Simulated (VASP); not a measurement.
# AlN (F-43m) in VASP: notebook, part 2 of 2

VASP 6.6.1. The steps go on from the part before.

## 3. Single point, r2SCAN+rVV10

The input, POSCAR:

```
AlN
1.0
    0.0000000000      2.1839935600      2.1839935600
    2.1839935600      0.0000000000      2.1839935600
    2.1839935600      2.1839935600      0.0000000000
Al N
1 1
Direct
    0.0000000000      0.0000000000      0.0000000000
    0.2500000000      0.2500000000      0.2500000000
```

The input, INCAR.step1:

```
  PREC = Accurate
  ENCUT = 660
  ISMEAR = 0
  SIGMA = 0.1
  LREAL = False
  LASPH = True
  NELM = 120
  NBANDS = 11
  GGA = PE
  ALGO = Normal
  EDIFF = 1E-5
  LWAVE = True
  LCHARG = False
  GGA_COMPAT = False
```

The input, INCAR.step2:

```
  PREC = Accurate
  ENCUT = 660
  EDIFF = 1E-6
  ISMEAR = 0
  SIGMA = 0.1
  LREAL = False
  LASPH = True
  NELM = 120
  ALGO = Normal
  ISIF = 2
  LWAVE = False
  LCHARG = False
  METAGGA = R2SCAN
  LMIXTAU = True
  LUSE_VDW = True
  IVDW_NL = 2
  BPARAM = 11.95
  CPARAM = 0.0093
  NBANDS = 11
  ISTART = 1
  GGA_COMPAT = False
```

The input, KPOINTS:

```
regular mesh
0
Gamma
  8 8 8
```

Potentials or basis: VASP PAW PBE potentials, release 64 (Al, N).

On the command line:

```
$ cat potpaw_PBE.64/Al/POTCAR potpaw_PBE.64/N/POTCAR > POTCAR
$ cp INCAR.step1 INCAR
$ mpirun -np 1 vasp_std > vasp.out
$ cp INCAR.step2 INCAR
$ mpirun -np 1 vasp_std > vasp.out
```

OUTCAR:

```text
PREC = Accurate
   ENCUT = 660
   EDIFF = 1E-6
   ISMEAR = 0
   LREAL = False
   LASPH = True
   NELM = 120
   ISIF = 2
   METAGGA = R2SCAN
   IVDW_NL = 2
   BPARAM = 11.95
   ISTART = 1

 ion  position               nearest neighbor table
   1  0.000  0.000  0.000-   2 1.89   2 1.89   2 1.89   2 1.89
   2  0.250  0.250  0.250-   1 1.89   1 1.89   1 1.89   1 1.89

  LATTYP: Found a face centered cubic cell.
 ALAT       =     4.3679871200

  Lattice vectors:

 A1 = (   0.0000000000,   2.1839935600,   2.1839935600)
 A2 = (   2.1839935600,   0.0000000000,   2.1839935600)
 A3 = (   2.1839935600,   2.1839935600,   0.0000000000)

Analysis of symmetry for initial positions (statically):
=====================================================================
 Subroutine PRICEL returns:
 Original cell was already a primitive cell.

 Routine SETGRP: Setting up the symmetry group for a
 face centered cubic supercell.

 Subroutine GETGRP returns: Found 24 space group operations
 (whereof 24 operations were pure point group operations)
 out of a pool of 48 trial point group operations.

[... 173 lines left out ...]
  band No.  band energies     occupation
      1     -10.0640      2.00000
      2       5.6862      2.00000
      3       5.6862      2.00000
      4       5.6862      2.00000
      5      10.5398      0.00000
      6      19.1850      0.00000
      7      19.1850      0.00000
      8      19.1850      0.00000
      9      24.2033      0.00000
     10      24.2033      0.00000
     11      25.8898      0.00000
[... 309 lines left out ...]
 k-point    24 :      -0.3750    0.2500    0.1250
  band No.  band energies     occupation
      1      -7.7272      2.00000
      2       0.4999      2.00000
      3       3.4405      2.00000
      4       4.5594      2.00000
      5      13.4921      0.00000
      6      15.7742      0.00000
      7      18.8451      0.00000
      8      19.2914      0.00000
      9      24.0043      0.00000
     10      25.6101      0.00000
     11      29.0423      0.00000

 [... further k-points ...]

------------------------ aborting loop because EDIFF is reached ----------------------------------------

  FORCE on cell =-STRESS in cart. coord.  units (eV):
  Direction    XX          YY          ZZ          XY          YZ          ZX
  --------------------------------------------------------------------------------------
  -------------------------------------------------------------------------------------
  Total       -0.1015052     -0.1015052     -0.1015052      0.0000000      0.0000000      0.0000000
  in kB       -7.8057543     -7.8057543     -7.8057543      0.0000000      0.0000000      0.0000000
  external PRESSURE =      -7.8057543 kB  Pullay stress =       0.0000000 kB

 VOLUME and BASIS-vectors are now :
 -----------------------------------------------------------------------------
  energy-cutoff  :      660.00
  volume of cell :       20.83
      direct lattice vectors                 reciprocal lattice vectors
     0.000000000  2.183993560  2.183993560    -0.228938404  0.228938404  0.228938404
     2.183993560  0.000000000  2.183993560     0.228938404 -0.228938404  0.228938404
     2.183993560  2.183993560  0.000000000     0.228938404  0.228938404 -0.228938404

 POSITION                                       TOTAL-FORCE (eV/Angst)
 -----------------------------------------------------------------------------------
      0.00000      0.00000      0.00000        -0.000000     -0.000000     -0.000000
      1.09200      1.09200      1.09200         0.000000      0.000000      0.000000
 -----------------------------------------------------------------------------------
    total drift:                                0.000000      0.000000      0.000000

  FREE ENERGIE OF THE ION-ELECTRON SYSTEM (eV)
  ---------------------------------------------------
  free  energy   TOTEN  =       -18.9925460923 eV

  energy  without entropy=      -18.9925460923  energy(sigma->0) =      -18.99254609
```

OSZICAR.step1:

```text
N       E                     dE             d eps       ncg     rms          rms(c)
DAV:   1     0.172132738524E+02    0.17213E+02   -0.45517E+03   638   0.760E+02
DAV:   2    -0.160333404793E+02   -0.33247E+02   -0.31345E+02   758   0.167E+02
DAV:   3    -0.172196988230E+02   -0.11864E+01   -0.11848E+01   810   0.305E+01
DAV:   4    -0.172261861668E+02   -0.64873E-02   -0.64867E-02   731   0.238E+00
DAV:   5    -0.172262656994E+02   -0.79533E-04   -0.79532E-04   801   0.264E-01    0.861E+00
DAV:   6    -0.148535580532E+02    0.23727E+01   -0.11903E+01   813   0.189E+01    0.281E+00
DAV:   7    -0.148502247674E+02    0.33333E-02   -0.17024E-01   740   0.320E+00    0.203E+00
DAV:   8    -0.148452214921E+02    0.50033E-02   -0.28051E-02   701   0.176E+00    0.574E-01
DAV:   9    -0.148438330760E+02    0.13884E-02   -0.37062E-03   775   0.408E-01    0.231E-01
DAV:  10    -0.148438757549E+02   -0.42679E-04   -0.55765E-04   713   0.158E-01    0.229E-02
DAV:  11    -0.148438825911E+02   -0.68362E-05   -0.26216E-05   755   0.349E-02
   1 F= -.14843883E+02 E0= -.14843883E+02  d E =-.200361E-13
```

It took 71 s on 1 thread of Intel Xeon 8481C, shared host; peak memory 0.25 GiB.

Results:

```
Free energy            : -18.9925 eV
Pressure               : -0.8 GPa
Band gap on the k mesh : 3.89 eV (least direct gap 4.85 eV)
```

Caveat: the PAW data sets were made with another functional, which shifts forces and pressure a little.

## 4. Single point, r2SCAN+rVV10

This run uses another cell than the first one, of 10.39 Å³/atom.

The input, POSCAR:

```
AlN
1.0
    0.0000000000      2.1822319688      2.1822319688
    2.1822319688      0.0000000000      2.1822319688
    2.1822319688      2.1822319688      0.0000000000
Al N
1 1
Direct
    0.0000000000      0.0000000000      0.0000000000
    0.2500000000      0.2500000000      0.2500000000
```

The input, INCAR.step1:

```
SYSTEM = AlN
  PREC = Accurate
  ENCUT = 660
  ISMEAR = 0
  SIGMA = 0.02
  LREAL = .False.
  LASPH = .True.
  NELM = 120
  NBANDS = 11
  GGA = PE
  ALGO = Normal
  EDIFF = 1E-5
  LWAVE = .True.
  LCHARG = .False.
  GGA_COMPAT = .False.
```

The input, INCAR.step2:

```
SYSTEM = AlN
  PREC = Accurate
  ENCUT = 660
  EDIFF = 1E-6
  ISMEAR = 0
  SIGMA = 0.02
  LREAL = .False.
  LASPH = .True.
  NELM = 120
  ALGO = Normal
  ISIF = 2
  LWAVE = .False.
  LCHARG = .False.
  METAGGA = R2SCAN
  LMIXTAU = .True.
  LUSE_VDW = .True.
  IVDW_NL = 2
  BPARAM = 11.95
  CPARAM = 0.0093
  NBANDS = 11
  ISTART = 1
  GGA_COMPAT = .False.
```

The input, KPOINTS:

```
regular mesh
0
Gamma
  10 10 10
  0 0 0
```

On the command line:

```
$ cat potpaw_PBE.64/Al/POTCAR potpaw_PBE.64/N/POTCAR > POTCAR
$ cp INCAR.step1 INCAR
$ mpirun -np 1 vasp_std > vasp.out
$ cp INCAR.step2 INCAR
$ mpirun -np 1 vasp_std > vasp.out
```

Wall time 81 s (1 thread of Intel Xeon 8481C, shared host); peak memory 0.26 GiB.

The run converged. Its results:

* Free energy: -18.9927 eV
* Pressure: -0.3 GPa
* Band gap on the k mesh: 3.89 eV (least direct gap 4.88 eV)

Levels at points of the mesh, in eV from the valence-band top:
```
           k point  band 1  band 2  band 3  band 4  band 5  band 6  band 7  band 8  band 9
(0.00, 0.00, 0.00)  -15.76    0.00    0.00    0.00    4.88   13.52   13.52   13.52   18.54
(0.50, 0.00, 0.00)  -13.74   -5.92   -0.49   -0.49    8.20   10.81   11.93   11.93   19.31
(0.50, 0.50, 0.00)  -13.10   -4.97   -1.81   -1.81    3.89    9.46   15.21   16.95   16.95
```

Caveat: the PAW data sets were made with another functional, which shifts forces and pressure a little. A k mesh can miss the band edges.

## 5. Overview

```csv
task,cell,k mesh,smearing,gap on the mesh (eV),pressure (GPa)
relaxation of cell and atoms,"relaxed from a = 3.089 Å, angles 60.0°, 2 atoms",10 × 10 × 10,gaussian 0.02 eV,3.89,0.0
single point,"a = 3.089 Å, angles 60.0°, 2 atoms",8 × 8 × 8,gaussian 0.1 eV,3.89,-0.8
single point,"a = 3.086 Å, angles 60.0°, 2 atoms",10 × 10 × 10,gaussian 0.02 eV,3.89,-0.3
```

Alike in all rows: level r2SCAN+rVV10; potentials or basis VASP PAW PBE potentials, release 64 (Al, N); no spin polarisation; cutoff (eV) 660.

Caveats: the PAW data sets were made with another functional, which shifts forces and pressure a little.

Absolute energies hang on the potentials; compare differences alone.
